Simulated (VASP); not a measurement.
Runs of VASP 6.6.1 on MnAs. The structure is hexagonal, space group P6_3/mmc (No. 194). The conventional cell has a = 3.710 Å, b = 3.710 Å, c = 5.691 Å, α = 90.00°, β = 90.00°, γ = 120.00°. Mn (site symmetry -3m) has 6 As at 2.57 Å and 2 Mn at 2.85 Å within 3.4 Å. Within 3.4 Å of As (site symmetry -6m2) lie 6 Mn at 2.57 Å. 

```tsv
level	spin	gap on the mesh (eV)	pressure (GPa)	moment (μB)
r2SCAN	off	none	-21.8	-
PBE	off	none	(a)	-
PBE	collinear, ferromagnetic start	none	(b)	6.26
PBE	collinear, antiferromagnetic start	none	-5.4	0.00
```

Alike in all rows: task single point; potentials or basis VASP PAW PBE potentials, release 64 (Mn_pv, As); cell as given; k mesh 10 × 10 × 6; cutoff (eV) 520; smearing fermi-dirac 0.05 eV.

Estimate the missing entries.

(a) -19.2; (b) -3.4.

Caveats: the cell stands under tension; the PAW data sets were made with another functional, which shifts forces and pressure a little (at least some runs); the run started ferromagnetic, and an antiferromagnetic order may lie lower in energy (at least some runs); the antiferromagnetic order is the one typed at the start, and another may lie lower (at least some runs).

A k mesh can miss the band edges, and the runs leave out spin-orbit coupling on As.

A gap of «none» marks levels without a gap at the run's occupations.

Wall times with 4 atoms in the input: PBE single point (3 runs), 43 s to 2.2 min each; r2SCAN single point, 3.6 min. They ran on one MPI rank of AMD EPYC 9R45 (Zen 5). Launch command: `mpirun -np 1 vasp_std > vasp.out`. The times give a sense of scale, and aren't a controlled comparison. The hosts were shared with other jobs.
